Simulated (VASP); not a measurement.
# WSe2 in VASP: single point with PBEsol+D4

Aim: the single point of WSe2 with PBEsol+D4.

Program: VASP 6.6.1. These are calculated values, not measurements. Logs are shortened: lines on timing, memory, paths and dates and some standing lists are left out, and cuts for length are marked.

## (1) The cell of the first run

The cell holds a sheet with vacuum, 3 atoms: a = 3.300 Å, b = 3.300 Å, c = 17.360 Å, α = 90.00°, β = 90.00°, γ = 120.00°.

## (2) Single point, PBEsol+D4

INCAR

```
SYSTEM = WSe2
PREC = Accurate
ENCUT = 400
EDIFF = 1E-6
ISMEAR = 0
SIGMA = 0.03
LREAL = .FALSE.
LASPH = .TRUE.
NELM = 120
ALGO = Normal
ISIF = 2
LWAVE = .FALSE.
LCHARG = .TRUE.
LDIPOL = .TRUE.
IDIPOL = 3
DIPOL = 0.5 0.5 0.500
GGA = PS
IVDW = 13
LELF = .TRUE.
LVHAR = .TRUE.
LVACPOTAV = .TRUE.
NBANDS = 20
GGA_COMPAT = .FALSE.
NELMDL = -8
```

KPOINTS

```
regular mesh
0
G
  12 12 1
  0 0 0
```

POSCAR

```
WSe2
1.0
    3.3000000000      0.0000000000      0.0000000000
   -1.6500000000      2.8578838325      0.0000000000
    0.0000000000      0.0000000000     17.3600000000
Se W
2 1
Direct
    0.6666670000      0.3333330000      0.4032258065
    0.6666670000      0.3333330000      0.5967741935
    0.3333330000      0.6666670000      0.5000000000
```

Potentials or basis: VASP PAW PBE potentials, release 64 (Se, W_sv).

Command:

```sh
$ cat potpaw_PBE.64/Se/POTCAR potpaw_PBE.64/W_sv/POTCAR > POTCAR
$ mpirun -np 1 vasp_std > vasp.out
```

OUTCAR:

```text
SYSTEM = WSe2
   PREC = Accurate
   ENCUT = 400
   EDIFF = 1E-6
   ISMEAR = 0
   LREAL = .FALSE.
   LASPH = .TRUE.
   NELM = 120
   ISIF = 2
   GGA = PS
   IVDW = 13
   NELMDL = -8

 ion  position               nearest neighbor table
   1  0.667  0.333  0.403-   3 2.54   3 2.54   3 2.54
   2  0.667  0.333  0.597-   3 2.54   3 2.54   3 2.54
   3  0.333  0.667  0.500-   1 2.54   2 2.54   1 2.54   2 2.54   1 2.54   2 2.54

  LATTYP: Found a hexagonal cell.
 ALAT       =     3.3000000000
 C/A-ratio  =     5.2606060606

  Lattice vectors:

 A1 = (   3.3000000000,   0.0000000000,   0.0000000000)
 A2 = (  -1.6500000000,   2.8578838325,   0.0000000000)
 A3 = (   0.0000000000,   0.0000000000,  17.3600000000)

Analysis of symmetry for initial positions (statically):
=====================================================================
 Subroutine PRICEL returns:
 Original cell was already a primitive cell.

 Routine SETGRP: Setting up the symmetry group for a
 hexagonal supercell.

 Subroutine GETGRP returns: Found 12 space group operations
 (whereof 12 operations were pure point group operations)
 out of a pool of 24 trial point group operations.

The static configuration has the point symmetry D_3h.

Analysis of symmetry for dynamics (positions and initial velocities):
=====================================================================
 Subroutine PRICEL returns:
 Original cell was already a primitive cell.

 Routine SETGRP: Setting up the symmetry group for a
 hexagonal supercell.

 Subroutine GETGRP returns: Found 12 space group operations
 (whereof 12 operations were pure point group operations)
 out of a pool of 24 trial point group operations.

The dynamic configuration has the point symmetry D_3h.

 Subroutine INISYM returns: Found 12 space group operations
 (whereof 12 operations are pure point group operations),
 and found     1 'primitive' translations

----------------------------------------------------------------------------------------

                                     Primitive cell

  volume of cell :     163.7224

  direct lattice vectors                    reciprocal lattice vectors
     3.300000000  0.000000000  0.000000000     0.303030303  0.174954627  0.000000000
    -1.650000000  2.857883833  0.000000000     0.000000000  0.349909254  0.000000000
     0.000000000  0.000000000 17.360000000     0.000000000  0.000000000  0.057603687

  length of vectors
     3.300000000  3.300000000 17.360000000     0.349909254  0.349909254  0.057603687
[... 79 lines left out ...]
   EDIFFG = 0.1E-04   stopping-criterion for IOM
   NSW    =      0    number of steps for IOM
   IBRION =     -1    ionic relax: 0-MD 1-quasi-New 2-CG
   NFREE  =      0    steps in history (QN), initial steepest desc. (CG)
   ISIF   =      2    stress and relaxation
   ISYM   =      2    0-nonsym 1-usesym 2-fastsym
   POTIM  = 0.5000    time-step for ionic-motion
   TEBEG  =    0.0;   TEEND  =   0.0 temperature during run
   PSTRESS=    0.0 pullay stress
   NELECT =      26.0000    total number of electrons
   NUPDOWN=      -1.0000    fix difference up-down
   EMIN   =  10.00;   EMAX   =-10.00  energy-range for DOS
   EFERMI =   0.00;   METHOD = LEGACY
   ISMEAR =     0;   SIGMA  =   0.03  broadening in eV -4-tet -1-fermi 0-gaus
   EFERMI_NEDOS =   21; number of points for ismear=-14 and -15
   IALGO  =     38    algorithm
   IMIX   =      4    mixing-type and parameters
     AMIX     =   0.40;   BMIX     =  1.00
     AMIX_MAG =   1.60;   BMIX_MAG =  1.00
  volume/ion in A,a.u.               =      54.57       368.28
  Fermi-wavevector in a.u.,A,eV,Ry     =   0.886536  1.675311 10.693453  0.785947
  Thomas-Fermi vector in A             =   2.007715
   LORBIT       =      0    0 simple, 1 ext, 2 COOP (PROOUT), +10 PAW based schemes
   GGA     = PS    functional components
   LHFCALC =     F    Hartree Fock is set to
   AEXX    =    0.0000 exact exchange contribution
   IVDW    =    13    specifies the selected vdW correction
   LEPSILON=     F    determine dielectric tensor
   LRPA    =     F    only Hartree local field effects (RPA)
 non-spin polarized calculation
 Gauss-broadening in eV      SIGMA  =   0.03
  energy-cutoff  :      400.00
  volume of cell :      163.72
 maximum number of plane-waves:      3033
 NGX is ok and might be reduce to    24

 number of electron      25.9999996 magnetization

 dipolmoment           0.000000      0.000000     -0.000000 electrons x Angstroem

 Free energy of the ion-electron system (eV)
  ---------------------------------------------------
  ext. energy  EPLUGINS =         0.00000000
  ---------------------------------------------------
  free energy    TOTEN  =       -23.22429899 eV

  energy without entropy =      -23.22429899  energy(sigma->0) =      -23.22429899

 E-fermi :  -0.9222     XC(G=0):  -4.6247

 val. band max:       -1.0669196975   @ k =   0.3333   0.3333   0.0000
 cond. band min:       0.5407006701   @ k =   0.3333   0.3333   0.0000
 fundamental gap:      1.6076203676
 Fermi energy:        -0.9222007548

 k-point     1 :       0.0000    0.0000    0.0000
  band No.  band energies     occupation
      1     -75.0717      2.00000
      2     -39.3081      2.00000
      3     -39.1822      2.00000
      4     -39.1822      2.00000
      5     -15.8302      2.00000
      6     -14.5780      2.00000
[... 426 lines left out ...]
     19       5.3611      0.00000
     20       7.5999      0.00000

------------------------ aborting loop because EDIFF is reached ----------------------------------------

  DFT-D4 for vdW energy calculation

  Edisp (eV):   -0.56665

  FORCE on cell =-STRESS in cart. coord.  units (eV):
  Direction    XX          YY          ZZ          XY          YZ          ZX
  --------------------------------------------------------------------------------------
  -------------------------------------------------------------------------------------
  Total      -1.65896    -1.65896    -1.07032     0.00000    -0.00000     0.00000
  in kB     -16.23451   -16.23451   -10.47404     0.00000    -0.00000     0.00000
  external pressure =      -14.31 kB  Pullay stress =        0.00 kB

 VOLUME and BASIS-vectors are now :
 -----------------------------------------------------------------------------
  energy-cutoff  :      400.00
  volume of cell :      163.72
      direct lattice vectors                 reciprocal lattice vectors
     3.300000000  0.000000000  0.000000000     0.303030303  0.174954627  0.000000000
    -1.650000000  2.857883833  0.000000000     0.000000000  0.349909254  0.000000000
     0.000000000  0.000000000 17.360000000     0.000000000  0.000000000  0.057603687

 POSITION                                       TOTAL-FORCE (eV/Angst)
 -----------------------------------------------------------------------------------
      1.65000      0.95263      7.00000        -0.000000      0.000000      0.310271
      1.65000      0.95263     10.36000        -0.000000     -0.000000     -0.310271
     -0.00000      1.90526      8.68000         0.000000      0.000000     -0.000000
 -----------------------------------------------------------------------------------
    total drift:                                0.000788     -0.000455      0.000000

  FREE ENERGIE OF THE ION-ELECTRON SYSTEM (eV)
  ---------------------------------------------------
  free  energy   TOTEN  =       -23.7909490546 eV

  energy  without entropy=      -23.7909490546  energy(sigma->0) =      -23.79094905

 vacuum level on the upper side and lower side of the slab         4.080         4.080
```

OSZICAR:

```text
N       E                     dE             d eps       ncg     rms          rms(c)
DAV:   1     0.154947293991E+03    0.15495E+03   -0.12347E+04   912   0.871E+02
DAV:   2    -0.124150501777E+02   -0.16736E+03   -0.16319E+03   976   0.227E+02
DAV:   3    -0.240767595337E+02   -0.11662E+02   -0.11570E+02  1032   0.588E+01
DAV:   4    -0.242627762741E+02   -0.18602E+00   -0.18580E+00   948   0.818E+00
[... 15 lines left out ...]
DAV:  20    -0.232242623431E+02   -0.55413E-04   -0.29278E-06   756   0.499E-03    0.119E-03
DAV:  21    -0.232242848177E+02   -0.22475E-04   -0.99070E-07   820   0.266E-03    0.125E-03
DAV:  22    -0.232242963002E+02   -0.11482E-04   -0.67816E-07   776   0.192E-03    0.732E-04
DAV:  23    -0.232242984090E+02   -0.21089E-05   -0.90050E-08   700   0.692E-04    0.358E-04
DAV:  24    -0.232242989908E+02   -0.58177E-06   -0.22437E-08   636   0.386E-04
   1 F= -.23790949E+02 E0= -.23790949E+02  d E =-.184037E-13
```

Wall time 1.8 min (1 thread of Intel Xeon (Emerald Rapids), shared host); peak memory 0.26 GiB.

What came out:

- Free energy: -23.7909 eV
- Largest force: 0.310 eV/Å
- Band gap on the k mesh: 1.61 eV
- Dispersion energy per atom: -0.189 eV

Forces on the atoms (eV/Å):
```
Se   0.000  0.000  0.310
Se   0.000  0.000 -0.310
W    0.000  0.000  0.000
```

Caveat: the PAW data sets were made with another functional, which shifts forces and pressure a little; spin-orbit coupling is left out, which moves the levels of the heavy elements.
